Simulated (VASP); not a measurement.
# GaN (P-6m2) in VASP: further runs

Aim: see how the results for GaN move with the level of theory and the settings. Levels: HF, PBEsol-based global hybrid with 25 % exact exchange. Tasks: relaxation of cell and atoms.

All numbers are computed with VASP 6.6.1; they aren't measurements. Logs are shortened: lines on timing, memory, paths and dates and some standing lists are left out, and cuts for length are marked.

## Step 1: The cell of the first run

The structure is hexagonal, space group P-6m2 (No. 187). The conventional cell has a = 2.981 Å, b = 2.981 Å, c = 2.683 Å, α = 90.00°, β = 90.00°, γ = 120.00°. Ga (site symmetry -6m2) has 6 N at 2.18 Å and 8 Ga at 2.68 to 2.98 Å within 3.0 Å. N (site symmetry -6m2) has 6 Ga at 2.18 Å and 8 N at 2.68 to 2.98 Å within 3.0 Å.

## Step 2: Relaxation of cell and atoms, HF

Input file POSCAR:

```
GaN
1.0
    2.9806400000      0.0000000000      0.0000000000
   -1.4903200000      2.5813100000      0.0000000000
    0.0000000000      0.0000000000      2.6833700000
Ga N
1 1
Direct
    0.6666700000      0.3333300000      0.5000000000
    0.0000000000      0.0000000000      0.0000000000
```

Input file INCAR.step1:

```
SYSTEM = GaN
PREC = Accurate
ENCUT = 600
EDIFF = 1E-5
ISMEAR = -1
SIGMA = 0.05
LREAL = .False.
LASPH = .True.
NELM = 100
ALGO = Normal
LWAVE = .True.
LCHARG = .False.
GGA = PE
NBANDS = 16
```

Input file INCAR.step2:

```
SYSTEM = GaN
PREC = Accurate
ENCUT = 600
EDIFF = 1E-7
ISMEAR = -1
SIGMA = 0.05
LREAL = .False.
LASPH = .True.
NELM = 100
ALGO = Normal
ISIF = 3
LWAVE = .False.
LCHARG = .False.
GGA = PE
LHFCALC = .True.
AEXX = 1.0
ALDAC = 0.0
AGGAC = 0.0
PRECFOCK = Normal
IBRION = 2
NSW = 60
EDIFFG = -0.01
ISTART = 1
```

Input file KPOINTS:

```
regular mesh
0
Gamma
  5 5 5
  0 0 0
```

Potentials or basis: VASP PAW PBE potentials, release 64 (Ga_d, N).

On the command line:

```
> cat potpaw_PBE.64/Ga_d/POTCAR potpaw_PBE.64/N/POTCAR > POTCAR
> cp INCAR.step1 INCAR
> mpirun -np 1 vasp_std > vasp.out
> cp INCAR.step2 INCAR
> mpirun -np 1 vasp_std > vasp.out
```

OUTCAR:

```text
SYSTEM = GaN
   PREC = Accurate
   ENCUT = 600
   EDIFF = 1E-7
   ISMEAR = -1
   LREAL = .False.
   LASPH = .True.
   NELM = 100
   ISIF = 3
   GGA = PE
   LHFCALC = .True.
   AEXX = 1.0
   PRECFOCK = Normal
   IBRION = 2
   NSW = 60
   EDIFFG = -0.01
   ISTART = 1

 ion  position               nearest neighbor table
   1  0.667  0.333  0.500-   2 2.18   2 2.18   2 2.18   2 2.18   2 2.18   2 2.18
   2  0.000  0.000  0.000-   1 2.18   1 2.18   1 2.18   1 2.18   1 2.18   1 2.18

  LATTYP: Found a hexagonal cell.
 ALAT       =     2.9806400000
 C/A-ratio  =     0.9002663857

  Lattice vectors:

 A1 = (   2.9806400000,   0.0000000000,   0.0000000000)
 A2 = (  -1.4903200000,   2.5813100000,   0.0000000000)
 A3 = (   0.0000000000,   0.0000000000,   2.6833700000)

Analysis of symmetry for initial positions (statically):
=====================================================================
 Subroutine PRICEL returns:
 Original cell was already a primitive cell.

 Routine SETGRP: Setting up the symmetry group for a
 hexagonal supercell.

 Subroutine GETGRP returns: Found  4 space group operations
 (whereof  4 operations were pure point group operations)
 out of a pool of 24 trial point group operations.

The static configuration has the point symmetry C_2v.

Analysis of symmetry for dynamics (positions and initial velocities):
=====================================================================
 Subroutine PRICEL returns:
 Original cell was already a primitive cell.

 Routine SETGRP: Setting up the symmetry group for a
 hexagonal supercell.

 Subroutine GETGRP returns: Found  4 space group operations
 (whereof  4 operations were pure point group operations)
 out of a pool of 24 trial point group operations.

The dynamic configuration has the point symmetry C_2v.

 Subroutine INISYM returns: Found  4 space group operations
 (whereof  4 operations are pure point group operations),
 and found     1 'primitive' translations

----------------------------------------------------------------------------------------

                                     Primitive cell

  volume of cell :      20.6457

[... 112 lines left out ...]
   LORBIT       =      0    0 simple, 1 ext, 2 COOP (PROOUT), +10 PAW based schemes
   GGA     = PE    functional components
   LHFCALC =     T    Hartree Fock is set to
   PRECFOCK=normal    Normal, Fast or Accurate (Low or Medium for compatibility)
   ENCUT4O =  -1.0   cutoff for four orbital integrals eV
   NKREDX  =     1    reduce k-point grid by
   NKREDY  =     1    reduce k-point grid by
   NKREDZ  =     1    reduce k-point grid by
   AEXX    =    1.0000 exact exchange contribution
   HFSCREEN=    0.0000 screening length (either q_TF or 0.3 A-1)
   HFSCREENC=   0.0000 screening length for correlation (either q_TF or 0.3 A-1)
   ENCUTFOCK=  -1.0 apply spherical cutoff to Coloumb kernel
   IVDW    =     0    specifies the selected vdW correction
   LEPSILON=     F    determine dielectric tensor
   LRPA    =     F    only Hartree local field effects (RPA)
 conjugate gradient relaxation of ions
 non-spin polarized calculation
  energy-cutoff  :      600.00
  volume of cell :       20.65
 maximum number of plane-waves:       702
  NGX = 18; NGY = 18; NGZ = 18

--------------------------------------- Ionic step        1  -------------------------------------------

 number of electron      18.0000008 magnetization

 Free energy of the ion-electron system (eV)
  ---------------------------------------------------
  ext. energy  EPLUGINS =         0.00000000
  ---------------------------------------------------
  free energy    TOTEN  =       -21.32832691 eV

  energy without entropy =      -21.32832691  energy(sigma->0) =      -21.32832691

------------------------ aborting loop because EDIFF is reached ----------------------------------------

  FORCE on cell =-STRESS in cart. coord.  units (eV):
  Direction    XX          YY          ZZ          XY          YZ          ZX
  --------------------------------------------------------------------------------------
  -------------------------------------------------------------------------------------
  Total       -1.5925080     -1.5924361     -1.7222026      0.0000623      0.0000000      0.0000000
  in kB     -123.5839145   -123.5783362   -133.6486485      0.0048342      0.0000000      0.0000000
  external PRESSURE =    -126.9369664 kB  Pullay stress =       0.0000000 kB
[... 167 lines left out ...]
--------------------------------------- Ionic step        6  -------------------------------------------

 number of electron      17.9999996 magnetization

 Free energy of the ion-electron system (eV)
  ---------------------------------------------------
  ext. energy  EPLUGINS =         0.00000000
  ---------------------------------------------------
  free energy    TOTEN  =       -21.37497030 eV

  energy without entropy =      -21.37497030  energy(sigma->0) =      -21.37497030

 E-fermi :   6.7136     XC(G=0):   0.0000

 val. band max:        5.5191801098   @ k =   0.4000   0.4000   0.0000
 cond. band min:      13.7593436046   @ k =   0.4000   0.2000   0.4000
 fundamental gap:      8.2401634948
 Fermi energy:         6.7136340627

 k-point     1 :       0.0000    0.0000    0.0000
  band No.  band energies     occupation
      1     -19.5458      2.00000
      2     -19.3989      2.00000
      3     -19.3989      2.00000
      4     -19.1948      2.00000
      5     -19.1948      2.00000
      6     -18.8786      2.00000
      7       3.3973      2.00000
      8       3.9215      2.00000
      9       3.9216      2.00000
     10      13.7950      0.00000
     11      24.6351      0.00000
     12      24.6352      0.00000
     13      25.0466      0.00000
[... 354 lines left out ...]
  band No.  band energies     occupation
      1     -19.9047      2.00000
      2     -19.4923      2.00000
      3     -19.3795      2.00000
      4     -19.2158      2.00000
      5     -18.9701      2.00000
      6     -13.6391      2.00000
      7      -3.4359      2.00000
      8      -0.6369      2.00000
      9       3.0654      2.00000
     10      15.9147      0.00000
     11      19.7700      0.00000
     12      24.2916      0.00000
     13      27.2115      0.00000

 [... further k-points ...]

------------------------ aborting loop because EDIFF is reached ----------------------------------------

  FORCE on cell =-STRESS in cart. coord.  units (eV):
  Direction    XX          YY          ZZ          XY          YZ          ZX
  --------------------------------------------------------------------------------------
  -------------------------------------------------------------------------------------
  Total        0.0073781      0.0073734      0.0039123     -0.0000040      0.0000000      0.0000000
  in kB        0.6058076      0.6054280      0.3212334     -0.0003287      0.0000000      0.0000000
  external PRESSURE =       0.5108230 kB  Pullay stress =       0.0000000 kB
[... 17 lines left out ...]
  FREE ENERGIE OF THE ION-ELECTRON SYSTEM (eV)
  ---------------------------------------------------
  free  energy   TOTEN  =       -21.3749702965 eV

  energy  without entropy=      -21.3749702965  energy(sigma->0) =      -21.37497030

 reached required accuracy - stopping structural energy minimisation
```

OUTCAR.step1:

```text
SYSTEM = GaN
   PREC = Accurate
   ENCUT = 600
   EDIFF = 1E-5
   ISMEAR = -1
   LREAL = .False.
[... 677 lines left out ...]
      1.49033      0.86043      1.34169        -0.000044      0.000026      0.000000
      0.00000      0.00000      0.00000         0.000044     -0.000026      0.000000
 -----------------------------------------------------------------------------------
    total drift:                               -0.000001      0.000000      0.000000

  FREE ENERGIE OF THE ION-ELECTRON SYSTEM (eV)
  ---------------------------------------------------
  free  energy   TOTEN  =       -10.1965814732 eV

  energy  without entropy=      -10.1876845267  energy(sigma->0) =      -10.19213300
```

OSZICAR.step1:

```text
N       E                     dE             d eps       ncg     rms          rms(c)
DAV:   1     0.884953909416E+02    0.88495E+02   -0.96584E+03   888   0.230E+03
DAV:   2    -0.602568899688E+01   -0.94521E+02   -0.88573E+02   992   0.353E+02
DAV:   3    -0.121317469053E+02   -0.61061E+01   -0.60755E+01   952   0.743E+01
DAV:   4    -0.122007720525E+02   -0.69025E-01   -0.69015E-01  1096   0.883E+00
DAV:   5    -0.122015285478E+02   -0.75650E-03   -0.75649E-03  1000   0.840E-01    0.743E+00
DAV:   6    -0.102410066167E+02    0.19605E+01   -0.42109E+00  1304   0.412E+01    0.257E+00
DAV:   7    -0.102186618847E+02    0.22345E-01   -0.25506E-01   944   0.728E+00    0.155E+00
DAV:   8    -0.102037511300E+02    0.14911E-01   -0.50998E-02  1064   0.372E+00    0.768E-01
DAV:   9    -0.101964980606E+02    0.72531E-02   -0.96087E-03  1248   0.199E+00    0.278E-01
DAV:  10    -0.101967142185E+02   -0.21616E-03   -0.13378E-03  1288   0.701E-01    0.129E-01
DAV:  11    -0.101966082580E+02    0.10596E-03   -0.53932E-04  1240   0.473E-01    0.506E-02
DAV:  12    -0.101965807319E+02    0.27526E-04   -0.54397E-05   992   0.106E-01    0.892E-03
DAV:  13    -0.101965814732E+02   -0.74128E-06   -0.73243E-06   464   0.217E-02
   1 F= -.10196581E+02 E0= -.10192133E+02  d E =-.889695E-02
```

Wall time 78 min (1 thread of Intel Xeon 6975P-C (Granite Rapids), shared host); peak memory 0.16 GiB.

What came out:

```
Free energy                           : -21.3750 eV
Relaxed volume                        : 9.76 Å³/atom
Relaxed cell                          : a = 2.922 Å, b = 2.922 Å, c = 2.639 Å, α = 90.00°, β = 90.00°, γ = 120.00°
Space group after relaxing (to 0.1 Å) : P-6m2 (No. 187)
Energy gained by relaxing             : 23.3 meV/atom
Ionic steps                           : 6
Pressure after relaxing               : 0.1 GPa
Band gap on the k mesh                : 8.24 eV (least direct gap 9.87 eV)
```

The path:
```tsv
step	energy change (eV)	largest force (eV/Å)	pressure (GPa)	volume (Å³)
1	0.0000	0.0000	-12.69	20.65
2	0.0262	0.0001	19.45	18.30
3	-0.0459	0.0001	-0.30	19.56
4	-0.0459	0.0001	0.08	19.54
5	-0.0451	0.0000	0.25	19.48
6	-0.0466	0.0000	0.05	19.51
```

Final structure:
```
Ga N
1.0
     2.92207    0.00000    0.00000
    -1.46103    2.53059    0.00000
     0.00000    0.00000    2.63879
Ga N
1 1
Direct
  0.66667 0.33333 0.50000
  0.00000 0.00000 0.00000
```

Levels at points of the mesh, in eV from the valence-band top:
```csv
k point,band 5,band 6,band 7,band 8,band 9,band 10,band 11,band 12,band 13
"(0.00, 0.00, 0.00)",-24.71,-24.40,-2.12,-1.60,-1.60,8.28,19.12,19.12,19.53
```

Caveat: the k points lie up to 0.50 Å⁻¹ apart in the final cell; the PAW data sets were made with another functional, which shifts forces and pressure a little. A k mesh can miss the band edges.

## Step 3: Relaxation of cell and atoms, PBEsol-based global hybrid with 25 % exact exchange

POSCAR is that of step 2.

Input file INCAR.step1:

```
SYSTEM = GaN
ALGO = Normal ; EDIFF = 1E-5
ENCUT = 600 ; GGA = PE
ISMEAR = -1 ; LASPH = .TRUE.
LCHARG = .FALSE. ; LREAL = .FALSE.
LWAVE = .TRUE. ; NBANDS = 16
NELM = 100 ; PREC = Accurate
SIGMA = 0.05
```

Input file INCAR.step2:

```
SYSTEM = GaN
AEXX = 0.25 ; ALGO = Normal
EDIFF = 1E-6 ; EDIFFG = -0.01
ENCUT = 600 ; GGA = PS
IBRION = 2 ; ISIF = 3
ISMEAR = -1 ; ISTART = 1
LASPH = .TRUE. ; LCHARG = .FALSE.
LHFCALC = .TRUE. ; LREAL = .FALSE.
LWAVE = .FALSE. ; NELM = 100
NSW = 60 ; PREC = Accurate
PRECFOCK = Normal ; SIGMA = 0.05
```

Input file KPOINTS:

```
k-points
0
G
  5 5 5
  0 0 0
```

Potentials or basis: VASP PAW PBE potentials, release 64 (Ga_d, N).

On the command line:

```
> cat potpaw_PBE.64/Ga_d/POTCAR potpaw_PBE.64/N/POTCAR > POTCAR
> cp INCAR.step1 INCAR
> mpirun -np 1 vasp_std > vasp.out
> cp INCAR.step2 INCAR
> mpirun -np 1 vasp_std > vasp.out
```

Wall time 2 h (1 thread of Intel Xeon Platinum 8488C (Sapphire Rapids), shared host); peak memory 0.16 GiB.

It converged, with:

| Quantity | Value |
| --- | --- |
| Free energy | -14.3086 eV |
| Relaxed volume | 9.57 Å³/atom |
| Relaxed cell | a = 2.901 Å, b = 2.901 Å, c = 2.628 Å, α = 90.00°, β = 90.00°, γ = 120.00° |
| Space group after relaxing (to 0.1 Å) | P-6m2 (No. 187) |
| Energy gained by relaxing | 37.4 meV/atom |
| Ionic steps | 10 |
| Pressure after relaxing | 0.0 GPa |
| Band gap on the k mesh | 1.82 eV (least direct gap 3.22 eV) |

Stress tensor (GPa, compression positive):
```
-0.03  0.00  0.00
 0.00 -0.03  0.00
 0.00  0.00  0.10
```

The path:
| step | energy change (eV) | largest force (eV/Å) | pressure (GPa) | volume (Å³) |
| --- | --- | --- | --- | --- |
| 1 | 0.0000 | 0.0000 | -14.86 | 20.65 |
| 2 | -0.0049 | 0.0001 | 18.78 | 17.91 |
| 3 | -0.0735 | 0.0001 | -0.25 | 19.18 |
| 4 | -0.0735 | 0.0001 | 0.36 | 19.15 |
| 5 | -0.0732 | 0.0000 | 0.36 | 19.09 |
| 6 | -0.0748 | 0.0000 | 0.22 | 19.12 |
| 7 | -0.0748 | 0.0000 | 0.24 | 19.13 |
| 8 | -0.0748 | 0.0000 | -0.33 | 19.16 |
| 9 | -0.0748 | 0.0001 | 0.15 | 19.15 |
| 10 | -0.0748 | 0.0000 | 0.01 | 19.15 |

Final structure:
```
Ga N
1.0
     2.90082    0.00000    0.00000
    -1.45041    2.51219    0.00000
     0.00000    0.00000    2.62780
Ga N
1 1
Direct
  0.66667 0.33333 0.50000
  0.00000 0.00000 0.00000
```

Levels at points of the mesh, in eV from the valence-band top:
| k point | band 5 | band 6 | band 7 | band 8 | band 9 | band 10 | band 11 | band 12 | band 13 |
| --- | --- | --- | --- | --- | --- | --- | --- | --- | --- |
| (0.00, 0.00, 0.00) | -17.50 | -17.50 | -1.85 | -1.36 | -1.36 | 1.86 | 11.89 | 11.89 | 12.57 |

Caveat: the k points lie up to 0.50 Å⁻¹ apart in the final cell; the PAW data sets were made with another functional, which shifts forces and pressure a little. A k mesh can miss the band edges.
